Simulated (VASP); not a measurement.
# MgO in VASP: further runs, part 2 of 2

VASP 6.6.1.

**4. Single point, LDA**

INCAR reads:

```
PREC = Accurate ; ENCUT = 520
EDIFF = 1E-6 ; ISMEAR = 0
SIGMA = 0.02 ; LREAL = F
LASPH = T ; NELM = 120
ALGO = Normal ; ISIF = 2
LWAVE = F ; LCHARG = F
LDIPOL = T ; IDIPOL = 3
DIPOL = 0.5 0.5 0.500 ; NBANDS = 11
GGA_COMPAT = F ; NELMDL = -8
```

KPOINTS reads:

```
Automatic mesh
0
Gamma
  9 9 1
```

POSCAR reads:

```
MgO
1.0
    3.0830000000      0.0000000000      0.0000000000
   -1.5415000000      2.6699563199      0.0000000000
    0.0000000000      0.0000000000     28.0000000000
Mg O
1 1
Direct
    0.3333333333      0.6666666667      0.5178571429
    0.6666666667      0.3333333333      0.4821428571
```

Potentials or basis: VASP PAW LDA potentials, release 64 (Mg, O).

Launch:

```bash
$ cat potpaw_LDA.64/Mg/POTCAR potpaw_LDA.64/O/POTCAR > POTCAR
$ mpirun -np 1 vasp_std > vasp.out
```

OUTCAR:

```text
PREC = Accurate
   ENCUT = 520
   EDIFF = 1E-6
   ISMEAR = 0
   LREAL = F
   LASPH = T
   NELM = 120
   ISIF = 2
   NELMDL = -8

 ion  position               nearest neighbor table
   1  0.333  0.667  0.518-   2 2.04   2 2.04   2 2.04
   2  0.667  0.333  0.482-   1 2.04   1 2.04   1 2.04

  LATTYP: Found a hexagonal cell.
 ALAT       =     3.0830000000
 C/A-ratio  =     9.0820629257

  Lattice vectors:

 A1 = (   3.0830000000,   0.0000000000,   0.0000000000)
 A2 = (  -1.5415000000,   2.6699563199,   0.0000000000)
 A3 = (   0.0000000000,   0.0000000000,  28.0000000000)

Analysis of symmetry for initial positions (statically):
=====================================================================
 Subroutine PRICEL returns:
 Original cell was already a primitive cell.

 Routine SETGRP: Setting up the symmetry group for a
 hexagonal supercell.

 Subroutine GETGRP returns: Found  6 space group operations
 (whereof  6 operations were pure point group operations)
 out of a pool of 24 trial point group operations.

The static configuration has the point symmetry C_3v.

Analysis of symmetry for dynamics (positions and initial velocities):
=====================================================================
 Subroutine PRICEL returns:
 Original cell was already a primitive cell.

 Routine SETGRP: Setting up the symmetry group for a
 hexagonal supercell.

 Subroutine GETGRP returns: Found  6 space group operations
 (whereof  6 operations were pure point group operations)
 out of a pool of 24 trial point group operations.

The dynamic configuration has the point symmetry C_3v.

 Subroutine INISYM returns: Found  6 space group operations
 (whereof  6 operations are pure point group operations),
 and found     1 'primitive' translations

----------------------------------------------------------------------------------------

                                     Primitive cell

  volume of cell :     230.4813

  direct lattice vectors                    reciprocal lattice vectors
     3.083000000  0.000000000  0.000000000     0.324359390  0.187268981  0.000000000
    -1.541500000  2.669956320  0.000000000     0.000000000  0.374537962  0.000000000
     0.000000000  0.000000000 28.000000000     0.000000000  0.000000000  0.035714286

  length of vectors
     3.083000000  3.083000000 28.000000000     0.374537962  0.374537962  0.035714286

  position of ions in fractional coordinates (direct lattice)
     0.333333333  0.666666667  0.517857143
     0.666666667  0.333333333  0.482142857

  ion indices of the primitive-cell ions
   primitive index   ion index
                 1           1
                 2           2

----------------------------------------------------------------------------------------

 KPOINTS: Automatic mesh

Automatic generation of k-mesh.
 Grid dimensions read from file:
 generate k-points for:    9    9    1

 Generating k-lattice:

  Cartesian coordinates                     Fractional coordinates (reciprocal lattice)
     0.036039932  0.020807665  0.000000000     0.111111111  0.000000000  0.000000000
     0.000000000  0.041615329  0.000000000     0.000000000  0.111111111  0.000000000
     0.000000000  0.000000000  0.035714286     0.000000000  0.000000000  1.000000000
[... 29 lines left out ...]
   dimension x,y,z NGX =    24 NGY =   24 NGZ =  210
   dimension x,y,z NGXF=    48 NGYF=   48 NGZF=  420
   ions per type =               1   1
   NGX,Y,Z   is equivalent  to a cutoff of  12.94, 12.94, 12.47 a.u.
   NGXF,Y,Z  is equivalent  to a cutoff of  25.88, 25.88, 24.94 a.u.
 SYSTEM =  unknown system
   PREC   = accura    normal or accurate (medium, high low for compatibility)
   ISTART =      0    job   : 0-new  1-cont  2-samecut
   ICHARG =      2    charge: 1-file 2-atom 10-const
   ISPIN  =      1    spin polarized calculation?
   LNONCOLLINEAR =      F non collinear calculations
   LSORBIT =      F    spin-orbit coupling
   LASPH  =      T    aspherical Exc in radial PAW
   ENCUT  =  520.0 eV  38.22 Ry    6.18 a.u.   5.73  5.73 52.06*2*pi/ulx,y,z
   NELM   =    120;   NELMIN=  2; NELMDL= -8     # of ELM steps
   EDIFF  = 0.1E-05   stopping-criterion for ELM
   LREAL  =      F    real-space projection
   EDIFFG = 0.1E-04   stopping-criterion for IOM
   NSW    =      0    number of steps for IOM
   IBRION =     -1    ionic relax: 0-MD 1-quasi-New 2-CG
   NFREE  =      0    steps in history (QN), initial steepest desc. (CG)
   ISIF   =      2    stress and relaxation
   ISYM   =      2    0-nonsym 1-usesym 2-fastsym
   POTIM  = 0.5000    time-step for ionic-motion
   TEBEG  =    0.0;   TEEND  =   0.0 temperature during run
   PSTRESS=    0.0 pullay stress
   NELECT =       8.0000    total number of electrons
   NUPDOWN=      -1.0000    fix difference up-down
   EMIN   =  10.00;   EMAX   =-10.00  energy-range for DOS
   EFERMI =   0.00;   METHOD = LEGACY
   ISMEAR =     0;   SIGMA  =   0.02  broadening in eV -4-tet -1-fermi 0-gaus
   EFERMI_NEDOS =   21; number of points for ismear=-14 and -15
   IALGO  =     38    algorithm
   IMIX   =      4    mixing-type and parameters
     AMIX     =   0.40;   BMIX     =  1.00
     AMIX_MAG =   1.60;   BMIX_MAG =  1.00
  volume/ion in A,a.u.               =     115.24       777.68
  Fermi-wavevector in a.u.,A,eV,Ry     =   0.534023  1.009156  3.880110  0.285180
  Thomas-Fermi vector in A             =   1.558238
   LORBIT       =      0    0 simple, 1 ext, 2 COOP (PROOUT), +10 PAW based schemes
   GGA     = CA    functional components
   LHFCALC =     F    Hartree Fock is set to
   AEXX    =    0.0000 exact exchange contribution
   IVDW    =     0    specifies the selected vdW correction
   LEPSILON=     F    determine dielectric tensor
   LRPA    =     F    only Hartree local field effects (RPA)
 non-spin polarized calculation
 Gauss-broadening in eV      SIGMA  =   0.02
  energy-cutoff  :      520.00
  volume of cell :      230.48
 maximum number of plane-waves:      6230
 NGX is ok and might be reduce to    24
   NGX = 11   NGY = 11   NGZ =105

 number of electron       8.0000003 magnetization

 dipolmoment           0.000000      0.000000     -0.286262 electrons x Angstroem

 Free energy of the ion-electron system (eV)
  ---------------------------------------------------
  ext. energy  EPLUGINS =         0.00000000
  ---------------------------------------------------
  free energy    TOTEN  =        -9.60084430 eV

  energy without entropy =       -9.60042354  energy(sigma->0) =       -9.60063392

 E-fermi :  -5.0899     XC(G=0):  -1.6897

 val. band max:       -5.1441846716   @ k =   0.1111   0.0000   0.0000
 cond. band min:      -5.0865383606   @ k =   0.0000   0.0000   0.0000
 fundamental gap:      0.0576463110
 Fermi energy:        -5.0899452826

 k-point     1 :       0.0000    0.0000    0.0000
  band No.  band energies     occupation
      1     -20.7988      2.00000
      2      -8.4681      2.00000
      3      -5.3074      2.00000
      4      -5.0865      0.80963
      5      -5.0865      0.80960
      6      -2.6129      0.00000
      7      -1.9223      0.00000
      8      -0.9409      0.00000
      9       0.3617      0.00000
     10       1.7942      0.00000
     11       3.0743      0.00000
[... 141 lines left out ...]
 k-point    12 :       0.3333    0.3333    0.0000
  band No.  band energies     occupation
      1     -20.1550      2.00000
      2      -7.0667      2.00000
      3      -6.8652      2.00000
      4      -6.1893      2.00000
      5      -0.8994      0.00000
      6      -0.5020      0.00000
      7       0.2635      0.00000
      8       3.8761      0.00000
      9       4.3015      0.00000
     10       4.3024      0.00000
     11       4.9425      0.00000

------------------------ aborting loop because EDIFF is reached ----------------------------------------

 vacuum level on the upper side and lower side of the slab       (xc-potential included)        -3.094         3.079

  FORCE on cell =-STRESS in cart. coord.  units (eV):
  Direction    XX          YY          ZZ          XY          YZ          ZX
  --------------------------------------------------------------------------------------
  -------------------------------------------------------------------------------------
  Total       -0.0554117     -0.0554117     -4.5992810      0.0000000      0.0000000      0.0000000
  in kB       -0.3851914     -0.3851914    -31.9716323      0.0000000      0.0000000      0.0000000
  external PRESSURE =     -10.9140050 kB  Pullay stress =       0.0000000 kB

 VOLUME and BASIS-vectors are now :
 -----------------------------------------------------------------------------
  energy-cutoff  :      520.00
  volume of cell :      230.48
      direct lattice vectors                 reciprocal lattice vectors
     3.083000000  0.000000000  0.000000000     0.324359390  0.187268981  0.000000000
    -1.541500000  2.669956320  0.000000000     0.000000000  0.374537962  0.000000000
     0.000000000  0.000000000 28.000000000     0.000000000  0.000000000  0.035714286

 POSITION                                       TOTAL-FORCE (eV/Angst)
 -----------------------------------------------------------------------------------
     -0.00000      1.77997     14.50000        -0.000000     -0.000000     -4.610594
      1.54150      0.88999     13.50000         0.000000      0.000000      4.610594
 -----------------------------------------------------------------------------------
    total drift:                               -0.000000      0.000000      0.000131

  FREE ENERGIE OF THE ION-ELECTRON SYSTEM (eV)
  ---------------------------------------------------
  free  energy   TOTEN  =        -9.6008442963 eV

  energy  without entropy=       -9.6004235443  energy(sigma->0) =       -9.60063392

 vacuum level on the upper side and lower side of the slab        -2.376         3.945
```

OSZICAR:

```text
N       E                     dE             d eps       ncg     rms          rms(c)
DAV:   1     0.657748641616E+02    0.65775E+02   -0.24836E+03   272   0.469E+02
DAV:   2    -0.245052670142E+01   -0.68225E+02   -0.60656E+02   423   0.970E+01
DAV:   3    -0.135105395614E+02   -0.11060E+02   -0.11045E+02   327   0.567E+01
[... 21 lines left out ...]
DAV:  25    -0.960083308808E+01   -0.38853E-05   -0.82148E-07   313   0.487E-03    0.218E-03
DAV:  26    -0.960083996124E+01   -0.68732E-05   -0.46330E-07   276   0.189E-03    0.181E-03
DAV:  27    -0.960084171402E+01   -0.17528E-05   -0.20054E-07   300   0.203E-03    0.625E-04
DAV:  28    -0.960084388324E+01   -0.21692E-05   -0.14301E-07   288   0.849E-04    0.761E-04
DAV:  29    -0.960084429629E+01   -0.41305E-06   -0.15661E-08   290   0.341E-04
   1 F= -.96008443E+01 E0= -.96006339E+01  d E =-.420752E-03
```

Run time: 22 s. Hardware: 1 thread of Intel Xeon 6975P-C (Granite Rapids), shared host; peak memory 0.26 GiB.

What came out:

```
Free energy            : -9.6008 eV
Largest force          : 4.611 eV/Å
Band gap on the k mesh : zero (filled and empty bands touch)
```

Forces in eV/Å, atoms in the order of the input:
```
Mg   0.000  0.000 -4.611
O    0.000  0.000  4.611
```

**5. Single point, LDA**

This run uses another cell than the first one, of 118.33 Å³/atom, 1.027 times its volume.

INCAR reads:

```
SYSTEM = MgO
PREC = Accurate
ENCUT = 520
EDIFF = 1E-6
ISMEAR = 0
SIGMA = 0.02
LREAL = .FALSE.
LASPH = .TRUE.
NELM = 120
ALGO = Normal
ISIF = 2
LWAVE = .FALSE.
LCHARG = .FALSE.
LDIPOL = .TRUE.
IDIPOL = 3
DIPOL = 0.5 0.5 0.500
NBANDS = 11
GGA_COMPAT = .FALSE.
NELMDL = -8
```

KPOINTS reads:

```
Automatic mesh
0
G
  9 9 1
  0 0 0
```

POSCAR reads:

```
MgO
1.0
    3.1240000000      0.0000000000      0.0000000000
   -1.5620000000      2.7054633614      0.0000000000
    0.0000000000      0.0000000000     28.0000000000
Mg O
1 1
Direct
    0.3333333333      0.6666666667      0.5051071429
    0.6666666667      0.3333333333      0.4948928571
```

Potentials or basis: VASP PAW LDA potentials, release 64 (Mg, O).

Launch:

```bash
$ cat potpaw_LDA.64/Mg/POTCAR potpaw_LDA.64/O/POTCAR > POTCAR
$ mpirun -np 1 vasp_std > vasp.out
```

OUTCAR:

```text
SYSTEM = MgO
   PREC = Accurate
   ENCUT = 520
   EDIFF = 1E-6
   ISMEAR = 0
   LREAL = .FALSE.
   LASPH = .TRUE.
   NELM = 120
   ISIF = 2
   NELMDL = -8

 ion  position               nearest neighbor table
   1  0.333  0.667  0.505-   2 1.83   2 1.83   2 1.83
   2  0.667  0.333  0.495-   1 1.83   1 1.83   1 1.83

  LATTYP: Found a hexagonal cell.
 ALAT       =     3.1240000000
 C/A-ratio  =     8.9628681178

  Lattice vectors:

 A1 = (   3.1240000000,   0.0000000000,   0.0000000000)
[... 345 lines left out ...]

  FORCE on cell =-STRESS in cart. coord.  units (eV):
  Direction    XX          YY          ZZ          XY          YZ          ZX
  --------------------------------------------------------------------------------------
  -------------------------------------------------------------------------------------
  Total        2.7549260      2.7549260     -0.3611139      0.0000000     -0.0000000      0.0000000
  in kB       18.6513302     18.6513302     -2.4448042      0.0000000     -0.0000000      0.0000000
  external PRESSURE =      11.6192854 kB  Pullay stress =       0.0000000 kB

 VOLUME and BASIS-vectors are now :
 -----------------------------------------------------------------------------
  energy-cutoff  :      520.00
  volume of cell :      236.65
      direct lattice vectors                 reciprocal lattice vectors
     3.124000000  0.000000000  0.000000000     0.320102433  0.184811226  0.000000000
    -1.562000000  2.705463361  0.000000000     0.000000000  0.369622451  0.000000000
     0.000000000  0.000000000 28.000000000     0.000000000  0.000000000  0.035714286

 POSITION                                       TOTAL-FORCE (eV/Angst)
 -----------------------------------------------------------------------------------
     -0.00000      1.80364     14.14300         0.000000     -0.000000     -1.213017
      1.56200      0.90182     13.85700        -0.000000      0.000000      1.213017
 -----------------------------------------------------------------------------------
    total drift:                               -0.000000      0.000000     -0.000882

  FREE ENERGIE OF THE ION-ELECTRON SYSTEM (eV)
  ---------------------------------------------------
  free  energy   TOTEN  =       -11.7486607122 eV

  energy  without entropy=      -11.7486607122  energy(sigma->0) =      -11.74866071

 vacuum level on the upper side and lower side of the slab        -0.869         2.091
```

It took 20 s on 1 thread of Intel Xeon 6975P-C (Granite Rapids), shared host; peak memory 0.26 GiB.

Results:

```
Free energy            : -11.7487 eV
Largest force          : 1.213 eV/Å
Band gap on the k mesh : 2.85 eV, indirect (least direct gap 2.93 eV)
```

Forces in eV/Å, atoms in the order of the input:
```
Mg   0.000  0.000 -1.213
O    0.000  0.000  1.213
```

Levels at points of the mesh, in eV from the valence-band top:
| k point | band 1 | band 2 | band 3 | band 4 | band 5 | band 6 | band 7 | band 8 |
| --- | --- | --- | --- | --- | --- | --- | --- | --- |
| (0.00, 0.00, 0.00) | -15.18 | -1.28 | -0.09 | -0.09 | 2.85 | 4.78 | 5.28 | 6.12 |
